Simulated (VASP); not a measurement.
# GaSb3 (P2/m) in VASP: single point with PBE

Aim: the single point of GaSb3 with PBE.

Program: VASP 6.6.1. These are calculated values, not measurements. Logs are shortened: lines on timing, memory, paths and dates and some standing lists are left out, and cuts for length are marked.

## Step 1: The cell of the first run

Symmetry: P2/m, No. 10, monoclinic system. Conventional cell: a = 3.287 Å, b = 7.970 Å, c = 4.151 Å, α = 90.00°, β = 94.50°, γ = 90.00°. Ga (site symmetry 2/m) has 12 Sb at 3.06 to 4.31 Å and 4 Ga at 3.29 to 4.15 Å within 4.4 Å. Within 4.2 Å of Sb (site symmetry 2) lie 4 Ga at 3.06 to 3.23 Å and 7 Sb at 3.08 to 4.15 Å. Sb (site symmetry 2/m) has 12 Sb at 3.08 to 4.39 Å and 4 Ga at 4.31 Å within 4.4 Å.

The cell was generated, and may not be a known phase.

## Step 2: Single point, PBE

The input, INCAR:

```
PREC = Accurate ; ENCUT = 500
EDIFF = 1E-6 ; ISMEAR = 0
SIGMA = 0.1 ; LREAL = F
LASPH = T ; NELM = 120
ALGO = Normal ; ISIF = 2
LWAVE = F ; LCHARG = F
GGA = PE ; NBANDS = 22
GGA_COMPAT = F
```

The input, KPOINTS:

```
regular mesh
0
Gamma
  6 2 4
```

The input, POSCAR:

```
GaSb3
1.0
    3.2870177480      0.0000000000      0.0000000000
    0.0000000000      7.9695652476      0.0000000000
   -0.3258701337      0.0000000000      4.1377956981
Ga Sb
1 3
Direct
    0.0000000000      0.5000000000      0.5000000000
    0.5000000000      0.7136744431      0.0000000000
    0.5000000000      0.2863255569      0.0000000000
    0.5000000000      0.0000000000      0.5000000000
```

Potentials or basis: VASP PAW PBE potentials, release 64 (Ga_d, Sb).

Started as:

```
> cat potpaw_PBE.64/Ga_d/POTCAR potpaw_PBE.64/Sb/POTCAR > POTCAR
> mpirun -np 1 vasp_std > vasp.out
```

OUTCAR:

```text
PREC = Accurate
   ENCUT = 500
   EDIFF = 1E-6
   ISMEAR = 0
   LREAL = F
   LASPH = T
   NELM = 120
   ISIF = 2
   GGA = PE

 ion  position               nearest neighbor table
   1  0.000  0.500  0.500-   2 3.06   3 3.06   2 3.06   3 3.06   2 3.23   3 3.23   2 3.23   3 3.23

   2  0.500  0.714  0.000-   1 3.06   1 3.06   4 3.08   4 3.08   1 3.23   1 3.23   3 3.41
   3  0.500  0.286  0.000-   1 3.06   1 3.06   4 3.08   4 3.08   1 3.23   1 3.23   2 3.41
   4  0.500  0.000  0.500-   2 3.08   3 3.08   2 3.08   3 3.08

  LATTYP: Found a simple monoclinic cell.
 ALAT       =     3.2870177480
 B/A-ratio  =     2.4245580215
 C/A-ratio  =     1.2627275101
 COS(beta)  =    -0.0785114264

  Lattice vectors:

 A1 = (   3.2870177480,   0.0000000000,   0.0000000000)
 A2 = (   0.0000000000,   7.9695652476,   0.0000000000)
 A3 = (  -0.3258701337,   0.0000000000,   4.1377956981)

Analysis of symmetry for initial positions (statically):
=====================================================================
 Subroutine PRICEL returns:
 Original cell was already a primitive cell.

 Routine SETGRP: Setting up the symmetry group for a
 simple monoclinic supercell.

 Subroutine GETGRP returns: Found  4 space group operations
 (whereof  4 operations were pure point group operations)
 out of a pool of  4 trial point group operations.

The static configuration has the point symmetry C_2h.

Analysis of symmetry for dynamics (positions and initial velocities):
=====================================================================
 Subroutine PRICEL returns:
 Original cell was already a primitive cell.

 Routine SETGRP: Setting up the symmetry group for a
 simple monoclinic supercell.

 Subroutine GETGRP returns: Found  4 space group operations
 (whereof  4 operations were pure point group operations)
 out of a pool of  4 trial point group operations.

The dynamic configuration has the point symmetry C_2h.

 Subroutine INISYM returns: Found  4 space group operations
 (whereof  4 operations are pure point group operations),
 and found     1 'primitive' translations

----------------------------------------------------------------------------------------

                                     Primitive cell

  volume of cell :     108.3941

  direct lattice vectors                    reciprocal lattice vectors
     3.287017748  0.000000000  0.000000000     0.304227137  0.000000000  0.023959264
     0.000000000  7.969565248  0.000000000     0.000000000  0.125477359  0.000000000
    -0.325870134  0.000000000  4.137795698     0.000000000  0.000000000  0.241674571

  length of vectors
     3.287017748  7.969565248  4.150607737     0.305169129  0.125477359  0.241674571

  position of ions in fractional coordinates (direct lattice)
     0.000000000  0.500000000  0.500000000
     0.500000000  0.713674443  0.000000000
     0.500000000  0.286325557  0.000000000
     0.500000000  0.000000000  0.500000000

  ion indices of the primitive-cell ions
   primitive index   ion index
                 1           1
                 2           2
                 3           3
                 4           4

----------------------------------------------------------------------------------------

 KPOINTS: regular mesh

Automatic generation of k-mesh.
 Grid dimensions read from file:
 generate k-points for:    6    2    4

 Generating k-lattice:

  Cartesian coordinates                     Fractional coordinates (reciprocal lattice)
     0.050704523  0.000000000  0.003993211     0.166666667  0.000000000  0.000000000
     0.000000000  0.062738680  0.000000000     0.000000000  0.500000000  0.000000000
     0.000000000  0.000000000  0.060418643     0.000000000  0.000000000  0.250000000

  Length of vectors
     0.050861522  0.062738680  0.060418643

  Shift w.r.t. Gamma in fractional coordinates (k-lattice)
     0.000000000  0.000000000  0.000000000

 Subroutine IBZKPT returns following result:
 ===========================================

 Found     28 irreducible k-points:

 Following reciprocal coordinates:
            Coordinates               Weight
  0.000000  0.000000  0.000000      1.000000
  0.166667  0.000000 -0.000000      2.000000
  0.333333  0.000000 -0.000000      2.000000
  0.500000  0.000000 -0.000000      1.000000
  0.000000  0.500000  0.000000      1.000000
  0.166667  0.500000 -0.000000      2.000000
[... 16 lines left out ...]
  0.333333  0.000000  0.500000      2.000000
  0.500000  0.000000  0.500000      1.000000
 [... further k-points ...]
   k-points           NKPTS =     28   k-points in BZ     NKDIM =     28   number of bands    NBANDS=     22
   number of dos      NEDOS =    301   number of ions     NIONS =      4
   total plane-waves  NPLWV =  43200
   dimension x,y,z NGX =    24 NGY =   60 NGZ =   30
   dimension x,y,z NGXF=    48 NGYF=  120 NGZF=   60
   ions per type =               1   3
   NGX,Y,Z   is equivalent  to a cutoff of  12.14, 12.52, 12.02 a.u.
   NGXF,Y,Z  is equivalent  to a cutoff of  24.28, 25.03, 24.03 a.u.
 SYSTEM =  unknown system
   PREC   = accura    normal or accurate (medium, high low for compatibility)
   ISTART =      0    job   : 0-new  1-cont  2-samecut
   ICHARG =      2    charge: 1-file 2-atom 10-const
   ISPIN  =      1    spin polarized calculation?
   LNONCOLLINEAR =      F non collinear calculations
   LSORBIT =      F    spin-orbit coupling
   LASPH  =      T    aspherical Exc in radial PAW
   ENCUT  =  500.0 eV  36.75 Ry    6.06 a.u.   5.99 14.53  7.57*2*pi/ulx,y,z
   NELM   =    120;   NELMIN=  2; NELMDL= -5     # of ELM steps
   EDIFF  = 0.1E-05   stopping-criterion for ELM
   LREAL  =      F    real-space projection
   EDIFFG = 0.1E-04   stopping-criterion for IOM
   NSW    =      0    number of steps for IOM
   IBRION =     -1    ionic relax: 0-MD 1-quasi-New 2-CG
   NFREE  =      0    steps in history (QN), initial steepest desc. (CG)
   ISIF   =      2    stress and relaxation
   ISYM   =      2    0-nonsym 1-usesym 2-fastsym
   POTIM  = 0.5000    time-step for ionic-motion
   TEBEG  =    0.0;   TEEND  =   0.0 temperature during run
   PSTRESS=    0.0 pullay stress
   NELECT =      28.0000    total number of electrons
   NUPDOWN=      -1.0000    fix difference up-down
   EMIN   =  10.00;   EMAX   =-10.00  energy-range for DOS
   EFERMI =   0.00;   METHOD = LEGACY
   ISMEAR =     0;   SIGMA  =   0.10  broadening in eV -4-tet -1-fermi 0-gaus
   EFERMI_NEDOS =   21; number of points for ismear=-14 and -15
   IALGO  =     38    algorithm
   IMIX   =      4    mixing-type and parameters
     AMIX     =   0.40;   BMIX     =  1.00
     AMIX_MAG =   1.60;   BMIX_MAG =  1.00
  volume/ion in A,a.u.               =      27.10       182.87
  Fermi-wavevector in a.u.,A,eV,Ry     =   1.042619  1.970264 14.790270  1.087054
  Thomas-Fermi vector in A             =   2.177292
   LORBIT       =      0    0 simple, 1 ext, 2 COOP (PROOUT), +10 PAW based schemes
   GGA     = PE    functional components
   LHFCALC =     F    Hartree Fock is set to
   AEXX    =    0.0000 exact exchange contribution
   IVDW    =     0    specifies the selected vdW correction
   LEPSILON=     F    determine dielectric tensor
   LRPA    =     F    only Hartree local field effects (RPA)
 non-spin polarized calculation
 Gauss-broadening in eV      SIGMA  =   0.10
  energy-cutoff  :      500.00
  volume of cell :      108.39
 maximum number of plane-waves:      2780
   NGX = 11   NGY = 29   NGZ = 15

 number of electron      27.9999997 magnetization

 Free energy of the ion-electron system (eV)
  ---------------------------------------------------
  ext. energy  EPLUGINS =         0.00000000
  ---------------------------------------------------
  free energy    TOTEN  =       -14.75628006 eV

  energy without entropy =      -14.74032342  energy(sigma->0) =      -14.74830174

 E-fermi :   6.8726     XC(G=0):  -9.9046

 val. band max:        6.8643828944   @ k =  -0.3333   0.0000   0.2500
 cond. band min:       6.9168487943   @ k =   0.3333   0.5000   0.5000
 fundamental gap:      0.0524659000
 Fermi energy:         6.8725775603

 k-point     1 :       0.0000    0.0000    0.0000
  band No.  band energies     occupation
      1      -7.9239      2.00000
      2      -7.8856      2.00000
      3      -7.8816      2.00000
      4      -7.8538      2.00000
      5      -7.8484      2.00000
      6      -5.2941      2.00000
[... 14 lines left out ...]
     21      12.6775      0.00000
     22      12.9743      0.00000

 k-point     2 :       0.1667    0.0000   -0.0000
  band No.  band energies     occupation
      1      -7.8996      2.00000
      2      -7.8835      2.00000
      3      -7.8797      2.00000
      4      -7.8633      2.00000
      5      -7.8629      2.00000
      6      -4.9465      2.00000
[... 14 lines left out ...]
     21      12.7841      0.00000
     22      13.0558      0.00000

 k-point     3 :       0.3333    0.0000   -0.0000
  band No.  band energies     occupation
      1      -7.8932      2.00000
      2      -7.8907      2.00000
      3      -7.8791      2.00000
      4      -7.8748      2.00000
      5      -7.8418      2.00000
      6      -4.0016      2.00000
[... 14 lines left out ...]
     21      11.4877      0.00000
     22      12.4498      0.00000

 k-point     4 :       0.5000    0.0000   -0.0000
  band No.  band energies     occupation
      1      -7.9043      2.00000
      2      -7.9041      2.00000
      3      -7.8770      2.00000
      4      -7.8716      2.00000
      5      -7.8177      2.00000
      6      -3.2284      2.00000
[... 14 lines left out ...]
     21      11.2459      0.00000
     22      12.1951      0.00000

 k-point     5 :       0.0000    0.5000    0.0000
  band No.  band energies     occupation
      1      -7.9238      2.00000
      2      -7.8856      2.00000
      3      -7.8816      2.00000
      4      -7.8538      2.00000
      5      -7.8484      2.00000
      6      -4.7974      2.00000
[... 14 lines left out ...]
     21      12.2443      0.00000
     22      12.8106      0.00000

 k-point     6 :       0.1667    0.5000   -0.0000
  band No.  band energies     occupation
      1      -7.8996      2.00000
      2      -7.8835      2.00000
      3      -7.8797      2.00000
      4      -7.8633      2.00000
      5      -7.8631      2.00000
      6      -4.4638      2.00000
[... 14 lines left out ...]
     21      11.7829      0.00000
     22      12.7318      0.00000

 k-point     7 :       0.3333    0.5000   -0.0000
  band No.  band energies     occupation
      1      -7.8932      2.00000
      2      -7.8910      2.00000
      3      -7.8792      2.00000
      4      -7.8747      2.00000
      5      -7.8417      2.00000
      6      -3.5833      2.00000
[... 324 lines left out ...]
      6      -4.0202      2.00000
[... 14 lines left out ...]
     21      13.1033      0.00000
     22      13.6114      0.00000

 k-point    21 :       0.0000    0.0000    0.5000
  band No.  band energies     occupation
      1      -7.9196      2.00000
      2      -7.9103      2.00000
      3      -7.8666      2.00000
      4      -7.8555      2.00000
      5      -7.8475      2.00000
      6      -3.7487      2.00000
[... 14 lines left out ...]
     21      14.6607      0.00000
     22      14.7691      0.00000

 k-point    22 :       0.1667    0.0000    0.5000
  band No.  band energies     occupation
      1      -7.9043      2.00000
      2      -7.8950      2.00000
      3      -7.8759      2.00000
      4      -7.8612      2.00000
      5      -7.8598      2.00000
      6      -3.4035      2.00000
[... 14 lines left out ...]
     21      12.7516      0.00000
     22      15.4870      0.00000

 k-point    23 :       0.3333    0.0000    0.5000
  band No.  band energies     occupation
      1      -7.9142      2.00000
      2      -7.8931      2.00000
      3      -7.8838      2.00000
      4      -7.8598      2.00000
      5      -7.8375      2.00000
      6      -2.4658      2.00000
[... 14 lines left out ...]
     21      10.2942      0.00000
     22      14.0178      0.00000

 k-point    24 :       0.5000    0.0000    0.5000
  band No.  band energies     occupation
      1      -7.9304      2.00000
      2      -7.8970      2.00000
      3      -7.8863      2.00000
      4      -7.8585      2.00000
      5      -7.8114      2.00000
      6      -1.6694      2.00000
[... 14 lines left out ...]
     21      10.8198      0.00000
     22      12.8513      0.00000

 [... further k-points ...]

------------------------ aborting loop because EDIFF is reached ----------------------------------------

  FORCE on cell =-STRESS in cart. coord.  units (eV):
  Direction    XX          YY          ZZ          XY          YZ          ZX
  --------------------------------------------------------------------------------------
  -------------------------------------------------------------------------------------
  Total       -0.9994991      0.6029686      1.6405058      0.0000000      0.0000000      0.0693024
  in kB      -14.7736311      8.9125006     24.2483744      0.0000000      0.0000000      1.0243605
  external PRESSURE =       6.1290813 kB  Pullay stress =       0.0000000 kB

 VOLUME and BASIS-vectors are now :
 -----------------------------------------------------------------------------
  energy-cutoff  :      500.00
  volume of cell :      108.39
      direct lattice vectors                 reciprocal lattice vectors
     3.287017748  0.000000000  0.000000000     0.304227137  0.000000000  0.023959264
     0.000000000  7.969565248  0.000000000     0.000000000  0.125477359  0.000000000
    -0.325870134  0.000000000  4.137795698     0.000000000  0.000000000  0.241674571

 POSITION                                       TOTAL-FORCE (eV/Angst)
 -----------------------------------------------------------------------------------
     -0.16294      3.98478      2.06890         0.000000      0.000000      0.000000
      1.64351      5.68768      0.00000        -0.000000      0.040965     -0.000000
      1.64351      2.28189      0.00000        -0.000000     -0.040965      0.000000
      1.48057      0.00000      2.06890         0.000000      0.000000      0.000000
 -----------------------------------------------------------------------------------
    total drift:                                0.000000      0.000000      0.000000

  FREE ENERGIE OF THE ION-ELECTRON SYSTEM (eV)
  ---------------------------------------------------
  free  energy   TOTEN  =       -14.7562800564 eV

  energy  without entropy=      -14.7403234203  energy(sigma->0) =      -14.74830174
```

Run time: 89 s. Hardware: 1 thread of Intel Xeon 8481C, shared host; peak memory 0.22 GiB.

Results:

| Item | Value |
| --- | --- |
| Free energy | -14.7563 eV |
| Pressure | 0.6 GPa |
| Largest force | 0.041 eV/Å |
| Band gap on the k mesh | zero (bands 14 and 15 overlap by 6.11 eV) |

Forces on the atoms (eV/Å):
```
Ga   0.000  0.000  0.000
Sb   0.000  0.041  0.000
Sb   0.000 -0.041  0.000
Sb   0.000  0.000  0.000
```

Caveat: the k points lie up to 0.39 Å⁻¹ apart, too coarse for converged energies and pressures of a metal; spin-orbit coupling is left out, which moves the levels of the heavy elements.

The gap in the log of VASP goes by the Fermi energy; the results here count the filled bands.